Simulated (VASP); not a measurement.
# GaN (Cm) in VASP: a series of runs, part 2 of 4

VASP 6.6.1. The steps go on from the part before.

## (3) Single point, r2SCAN

Input file POSCAR:

```
GaN
1.0
    2.2535006075     -2.2535006075      0.0000000000
    2.2535006075      0.0000000000     -2.2535006075
   11.2675030375      7.8872521262      7.8872521262
Ga N
6 6
Direct
    0.6354333333      0.6354333333      0.0624666667
   -0.4479000000     -0.4479000000      0.8958000000
    0.2187666667      0.2187666667      0.2291333333
    0.3854333333      0.3854333333      0.5624666667
   -0.1979000000     -0.1979000000      0.3958000000
   -0.0312333333     -0.0312333333      0.7291333333
    0.4479333333      0.4479333333      0.4374666667
    0.8646000000      0.8646000000      0.2708000000
    0.0312666667      0.0312666667      0.6041333333
    0.1979333333      0.1979333333      0.9374666667
   -0.3854000000     -0.3854000000      0.7708000000
    0.2812666667      0.2812666667      0.1041333333
```

Input file INCAR.step1:

```
SYSTEM = GaN
  PREC = Accurate
  ENCUT = 520
  ISMEAR = 0
  SIGMA = 0.05
  LREAL = .False.
  LASPH = .True.
  NELM = 60
  NBANDS = 66
  GGA = PE
  ALGO = Normal
  EDIFF = 1E-4
  LWAVE = .True.
  LCHARG = .False.
```

Input file INCAR.step2:

```
SYSTEM = GaN
  PREC = Accurate
  ENCUT = 520
  EDIFF = 1E-7
  ISMEAR = 0
  SIGMA = 0.05
  LREAL = .False.
  LASPH = .True.
  NELM = 60
  ALGO = Normal
  ISIF = 2
  LWAVE = .False.
  LCHARG = .False.
  METAGGA = R2SCAN
  LMIXTAU = .True.
  NBANDS = 66
  ISTART = 1
```

Input file KPOINTS:

```
regular mesh
0
Gamma
  10 10 2
  0 0 0
```

Potentials or basis: VASP PAW PBE potentials, release 64 (Ga_d, N).

On the command line:

```bash
$ cat potpaw_PBE.64/Ga_d/POTCAR potpaw_PBE.64/N/POTCAR > POTCAR
$ cp INCAR.step1 INCAR
$ mpirun -np 1 vasp_std > vasp.out
$ cp INCAR.step2 INCAR
$ mpirun -np 1 vasp_std > vasp.out
```

OUTCAR:

```text
SYSTEM = GaN
   PREC = Accurate
   ENCUT = 520
   EDIFF = 1E-7
   ISMEAR = 0
   LREAL = .False.
   LASPH = .True.
   NELM = 60
   ISIF = 2
   METAGGA = R2SCAN
   ISTART = 1

 ion  position               nearest neighbor table
   1  0.635  0.635  0.062-  12 1.95  12 1.95  12 1.95   2 2.76
   2  0.552  0.552  0.896-  11 1.95  10 1.95  10 1.95  10 1.95   1 2.76
   3  0.219  0.219  0.229-  12 1.95   8 1.95   8 1.95   8 1.95
   4  0.385  0.385  0.562-   9 1.95   9 1.95   9 1.95   7 1.95
   5  0.802  0.802  0.396-   8 1.95   7 1.95   7 1.95   7 1.95
   6  0.969  0.969  0.729-   9 1.95  11 1.95  11 1.95  11 1.95
   7  0.448  0.448  0.437-   4 1.95   5 1.95   5 1.95   5 1.95
   8  0.865  0.865  0.271-   5 1.95   3 1.95   3 1.95   3 1.95
   9  0.031  0.031  0.604-   4 1.95   4 1.95   4 1.95   6 1.95
  10  0.198  0.198  0.937-   2 1.95   2 1.95   2 1.95
  11  0.615  0.615  0.771-   2 1.95   6 1.95   6 1.95   6 1.95
  12  0.281  0.281  0.104-   1 1.95   1 1.95   1 1.95   3 1.95

  LATTYP: Found a face centered orthorhombic cell.
 ALAT       =     3.1869311219
 B/A-ratio  =     1.7320508076
 C/A-ratio  =     9.7979589711

  Lattice vectors:

 A1 = (  11.2675030375,   7.8872521262,   7.8872521262)
 A2 = (   9.0140024300,   7.8872521262,  10.1407527337)
 A3 = (   2.2535006075,  -2.2535006075,   0.0000000000)

Analysis of symmetry for initial positions (statically):
=====================================================================
 Subroutine PRICEL returns:
 Original cell was already a primitive cell.

 Routine SETGRP: Setting up the symmetry group for a
 face centered orthorhombic supercell.

 Subroutine GETGRP returns: Found  2 space group operations
 (whereof  2 operations were pure point group operations)
 out of a pool of  8 trial point group operations.

The static configuration has the point symmetry C_1h.

Analysis of symmetry for dynamics (positions and initial velocities):
=====================================================================
 Subroutine PRICEL returns:
 Original cell was already a primitive cell.

 Routine SETGRP: Setting up the symmetry group for a
 face centered orthorhombic supercell.

 Subroutine GETGRP returns: Found  2 space group operations
 (whereof  2 operations were pure point group operations)
 out of a pool of  8 trial point group operations.

The dynamic configuration has the point symmetry C_1h.

 Subroutine INISYM returns: Found  2 space group operations
 (whereof  2 operations are pure point group operations),
 and found     1 'primitive' translations

----------------------------------------------------------------------------------------

                                     Primitive cell

  volume of cell :     137.3265

  direct lattice vectors                    reciprocal lattice vectors
     2.253500607 -2.253500607  0.000000000     0.129428262 -0.314325779  0.129428262
     2.253500607  0.000000000 -2.253500607     0.129428262  0.129428262 -0.314325779
    11.267503037  7.887252126  7.887252126     0.036979503  0.036979503  0.036979503

  length of vectors
     3.186931122  3.186931122 15.854782146     0.363736230  0.363736230  0.064050379

[... 82 lines left out ...]
  0.300000  0.000000 -0.000000      4.000000
  0.400000  0.000000 -0.000000      4.000000
  0.500000  0.000000  0.000000      2.000000
[... 16 lines left out ...]
  0.300000  0.300000 -0.000000      2.000000
  0.400000  0.300000 -0.000000      4.000000
 [... further k-points ...]
   k-points           NKPTS =     62   k-points in BZ     NKDIM =     62   number of bands    NBANDS=     66
   number of dos      NEDOS =    301   number of ions     NIONS =     12
   total plane-waves  NPLWV =  69120
   dimension x,y,z NGX =    24 NGY =   24 NGZ =  120
   dimension x,y,z NGXF=    48 NGYF=   48 NGZF=  240
   ions per type =               6   6
   NGX,Y,Z   is equivalent  to a cutoff of  12.52, 12.52, 12.58 a.u.
   NGXF,Y,Z  is equivalent  to a cutoff of  25.04, 25.04, 25.17 a.u.
 SYSTEM =  GaN
   PREC   = accura    normal or accurate (medium, high low for compatibility)
   ISTART =      1    job   : 0-new  1-cont  2-samecut
   ICHARG =      0    charge: 1-file 2-atom 10-const
   ISPIN  =      1    spin polarized calculation?
   LNONCOLLINEAR =      F non collinear calculations
   LSORBIT =      F    spin-orbit coupling
   LASPH  =      T    aspherical Exc in radial PAW
   ENCUT  =  520.0 eV  38.22 Ry    6.18 a.u.   5.93  5.93 29.48*2*pi/ulx,y,z
   NELM   =     60;   NELMIN=  2; NELMDL=  0     # of ELM steps
   EDIFF  = 0.1E-06   stopping-criterion for ELM
   LREAL  =      F    real-space projection
   EDIFFG = 0.1E-05   stopping-criterion for IOM
   NSW    =      0    number of steps for IOM
   IBRION =     -1    ionic relax: 0-MD 1-quasi-New 2-CG
   NFREE  =      0    steps in history (QN), initial steepest desc. (CG)
   ISIF   =      2    stress and relaxation
   ISYM   =      2    0-nonsym 1-usesym 2-fastsym
   POTIM  = 0.5000    time-step for ionic-motion
   TEBEG  =    0.0;   TEEND  =   0.0 temperature during run
   PSTRESS=    0.0 pullay stress
   NELECT =     108.0000    total number of electrons
   NUPDOWN=      -1.0000    fix difference up-down
   EMIN   =  10.00;   EMAX   =-10.00  energy-range for DOS
   EFERMI =   0.00;   METHOD = LEGACY
   ISMEAR =     0;   SIGMA  =   0.05  broadening in eV -4-tet -1-fermi 0-gaus
   EFERMI_NEDOS =   21; number of points for ismear=-14 and -15
   IALGO  =     38    algorithm
   IMIX   =      4    mixing-type and parameters
     AMIX     =   0.40;   BMIX     =  1.00
     AMIX_MAG =   1.60;   BMIX_MAG =  1.00
  volume/ion in A,a.u.               =      11.44        77.23
  Fermi-wavevector in a.u.,A,eV,Ry     =   1.511117  2.855596 31.068543  2.283473
  Thomas-Fermi vector in A             =   2.621216
   LORBIT       =      0    0 simple, 1 ext, 2 COOP (PROOUT), +10 PAW based schemes
   METAGGA = R2SCAN    functional components
   LHFCALC =     F    Hartree Fock is set to
   AEXX    =    0.0000 exact exchange contribution
   IVDW    =     0    specifies the selected vdW correction
   LEPSILON=     F    determine dielectric tensor
   LRPA    =     F    only Hartree local field effects (RPA)
 non-spin polarized calculation
 Gauss-broadening in eV      SIGMA  =   0.05
  energy-cutoff  :      520.00
  volume of cell :      137.33
 maximum number of plane-waves:      3731
   NGX = 11   NGY = 11   NGZ = 59

 number of electron     107.9999983 magnetization

 Free energy of the ion-electron system (eV)
  ---------------------------------------------------
  ext. energy  EPLUGINS =         0.00000000
  ---------------------------------------------------
  free energy    TOTEN  =      -129.97369791 eV

  energy without entropy =     -129.97369791  energy(sigma->0) =     -129.97369791

 E-fermi :   5.6230     XC(G=0): -12.6590

 val. band max:        5.3365787973   @ k =   0.0000   0.0000   0.0000
 cond. band min:       6.8559382474   @ k =   0.0000   0.0000   0.0000
 fundamental gap:      1.5193594501
 Fermi energy:         5.6230424302

 k-point     1 :       0.0000    0.0000    0.0000
  band No.  band energies     occupation
      1     -11.8456      2.00000
      2     -11.4951      2.00000
      3     -11.2946      2.00000
      4     -10.9694      2.00000
      5     -10.7490      2.00000
      6     -10.3873      2.00000
[... 1645 lines left out ...]
     65      13.8281      0.00000
     66      14.0058      0.00000

 [... further k-points ...]
[... 5 lines left out ...]
  --------------------------------------------------------------------------------------
  -------------------------------------------------------------------------------------
  Total        2.7756663     -2.6792254     -2.6792254      1.2103318      1.6809241      1.2104380
  in kB       32.3834820    -31.2583136    -31.2583136     14.1208464     19.6112105     14.1220863
  external PRESSURE =     -10.0443817 kB  Pullay stress =       0.0000000 kB

 VOLUME and BASIS-vectors are now :
 -----------------------------------------------------------------------------
  energy-cutoff  :      520.00
  volume of cell :      137.33
      direct lattice vectors                 reciprocal lattice vectors
     2.253500607 -2.253500607  0.000000000     0.129428262 -0.314325779  0.129428262
     2.253500607  0.000000000 -2.253500607     0.129428262  0.129428262 -0.314325779
    11.267503037  7.887252126  7.887252126     0.036979503  0.036979503  0.036979503

 POSITION                                       TOTAL-FORCE (eV/Angst)
 -----------------------------------------------------------------------------------
      3.56774     -0.93926     -0.93926        -0.113049     -0.202006     -0.202006
     12.58174      5.82124      5.82124        -0.704573     -0.098685     -0.098685
      3.56774      1.31424      1.31424         0.212327      0.098586      0.098586
      8.07474      3.56774      3.56774         0.082092      0.083695      0.083695
      8.07474      1.31424      1.31424         0.084989      0.084490      0.084490
     12.58174      3.56774      3.56774         0.096428      0.092696      0.092696
      6.94799      2.44099      2.44099        -0.082454     -0.087206     -0.087206
      6.94799      0.18749      0.18749        -0.056110     -0.072389     -0.072389
      6.94799      4.69449      4.69449        -0.085929     -0.088575     -0.088575
     11.45499      6.94799      6.94799         0.053511      0.373223      0.373223
     11.45499      4.69449      4.69449        -0.110779     -0.135861     -0.135861
      2.44099      0.18749      0.18749         0.623547     -0.047969     -0.047969
 -----------------------------------------------------------------------------------
    total drift:                               -0.079599     -0.061378     -0.061378

  FREE ENERGIE OF THE ION-ELECTRON SYSTEM (eV)
  ---------------------------------------------------
  free  energy   TOTEN  =      -129.9736979147 eV

  energy  without entropy=     -129.9736979147  energy(sigma->0) =     -129.97369791
```

It took 54 min on 1 thread of Intel Xeon 8259CL, shared host; peak memory 0.53 GiB.

What came out:

| Quantity | Value |
| --- | --- |
| Free energy | -129.9737 eV |
| Pressure | -1.0 GPa |
| Largest force | 0.718 eV/Å |
| Band gap on the k mesh | 1.52 eV |

Forces in eV/Å, atoms in the order of the input:
```
Ga  -0.113 -0.202 -0.202
Ga  -0.705 -0.099 -0.099
Ga   0.212  0.099  0.099
Ga   0.082  0.084  0.084
Ga   0.085  0.084  0.084
Ga   0.096  0.093  0.093
N   -0.082 -0.087 -0.087
N   -0.056 -0.072 -0.072
N   -0.086 -0.089 -0.089
N    0.054  0.373  0.373
N   -0.111 -0.136 -0.136
N    0.624 -0.048 -0.048
```

Levels at points of the mesh, in eV from the valence-band top:
| k point | band 50 | band 51 | band 52 | band 53 | band 54 | band 55 | band 56 | band 57 | band 58 | band 59 |
| --- | --- | --- | --- | --- | --- | --- | --- | --- | --- | --- |
| (0.00, 0.00, 0.00) | -0.45 | -0.44 | -0.20 | -0.17 | 0.00 | 1.52 | 3.13 | 3.45 | 4.52 | 4.61 |
| (0.50, 0.00, 0.00) | -2.11 | -1.92 | -1.68 | -1.28 | -0.77 | 2.96 | 3.95 | 4.36 | 5.13 | 5.53 |
| (0.50, 0.50, 0.00) | -1.89 | -1.75 | -1.74 | -1.23 | -1.01 | 2.97 | 3.75 | 4.17 | 5.25 | 5.60 |
| (0.00, 0.00, 0.50) | -0.65 | -0.51 | -0.40 | -0.19 | -0.09 | 2.01 | 2.50 | 4.01 | 4.16 | 4.72 |
| (0.50, 0.00, 0.50) | -2.07 | -1.71 | -1.60 | -1.28 | -0.82 | 3.00 | 3.68 | 4.72 | 5.04 | 5.54 |
| (0.50, 0.50, 0.50) | -2.21 | -2.17 | -1.55 | -1.28 | -0.84 | 2.89 | 3.66 | 4.65 | 4.82 | 5.40 |

Caveat: the PAW data sets were made with another functional, which shifts forces and pressure a little. A k mesh can miss the band edges.

(Part 2 of 4 ends here.)
